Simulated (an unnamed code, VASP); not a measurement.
InP: VASP beside the unnamed code

```
In P
1.0
     0.00000    2.49092    2.93050
     2.49092    0.00000    2.93050
     2.49092    2.49092    0.00000
In P
1 1
Cartesian
  0.0000 0.0000 0.0000
  3.7364 3.7364 4.3957
```

Change from the starting cell: strain -0.1500 x Voigt [1, 1, 0, 0, 0, 0], atoms carried along.

Alike in both runs: task single point; functional r2SCAN; k mesh 8 × 8 × 8; occupations gaussian, width 0.05 eV; no spin polarisation.

|  | VASP | unnamed code |
| --- | --- | --- |
| version | VASP 6.6.1 | unnamed code |
| potentials or method | VASP PAW PBE potentials, release 64 (In_d, P) | scalar-relativistic, plane waves, PAW |
| plane-wave cutoff (eV) | 520 | 500 |
| valence electrons in the cell | 18 | 18 |

The unnamed code gave:

```
gap on the k mesh at the Fermi level (eV)                     : 0.51
least direct gap on the mesh (eV)                             : 2.38
pressure (GPa)                                                : 49.0
traceless stress, the component that is largest in VASP (GPa) : -3.33
```

Question: Estimate VASP's values.

Answer: gap on the k mesh at the Fermi level (eV): 0.51; least direct gap on the mesh (eV): 2.40; pressure (GPa): 48.6; traceless stress, the component that is largest in VASP (GPa): -3.48.

VASP's potentials were made for PBE, not for r2SCAN. Both programs put the cell under a high pressure, so it lies far from rest at this level.

Time and hardware:

- unnamed code: 8.8 s of wall time on 1 thread of an Arm Neoverse V1, started by `dft run input.yaml --threads 1 --pin off --max-ram 2560MiB --backend cpu --events-out ev --progress --plain --runs-dir out`.

Each time is that of a single run on a shared host, so it is rough. A run may also have computed things that aren't shown. The unnamed code was a development build.
